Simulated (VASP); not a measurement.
A run of VASP 6.6.1 is set up as follows.

The input INCAR:

```
SYSTEM = MoSeS
PREC = Accurate
ENCUT = 400
EDIFF = 1E-6
ISMEAR = 0
SIGMA = 0.04
LREAL = .False.
LASPH = .True.
NELM = 120
ALGO = Normal
ISIF = 2
LWAVE = .False.
LCHARG = .False.
LDIPOL = .True.
IDIPOL = 3
DIPOL = 0.5 0.5 0.638
GGA = PS
IVDW = 13
NBANDS = 20
GGA_COMPAT = .False.
NELMDL = -8
```

KPOINTS

```
regular mesh
0
Gamma
  12 12 1
  0 0 0
```

File POSCAR:

```
MoSeS
1.0
    3.1854261521      0.0000000000      0.0000000000
   -1.5927130761      2.7586599696      0.0000000000
    0.0000000000      0.0000000000     25.0752403944
S Mo Se
1 1 1
Direct
    0.6666666667      0.3333333333      0.5738426683
    0.3333333333      0.6666666667      0.6362225491
    0.6666666667      0.3333333333      0.7042519943
```

Potentials or basis: VASP PAW PBE potentials, release 64 (S, Mo_sv, Se).

Launch:

```sh
$ cat potpaw_PBE.64/S/POTCAR potpaw_PBE.64/Mo_sv/POTCAR potpaw_PBE.64/Se/POTCAR > POTCAR
$ mpirun -np 1 vasp_std > vasp.out
```

Q: Predict the band gap on the k mesh.

A: 1.67 eV (least direct gap 1.79 eV).

Q: Estimate the dispersion energy per atom.

A: -0.180 eV.

Q: What does it give for the largest force?

A: 0.600 eV/Å.

Forces in eV/Å, atoms in the order of the input:
```
S    0.000  0.000  0.600
Mo   0.000  0.000 -0.516
Se   0.000  0.000 -0.085
```

Caveat: the PAW data sets were made with another functional, which shifts forces and pressure a little.

The PBEsol+D4 single point behind this (3 atoms in its input) needed 3.3 min on one MPI rank of AMD EPYC 7R43 (Zen 3). The host was shared, so the time is rough.
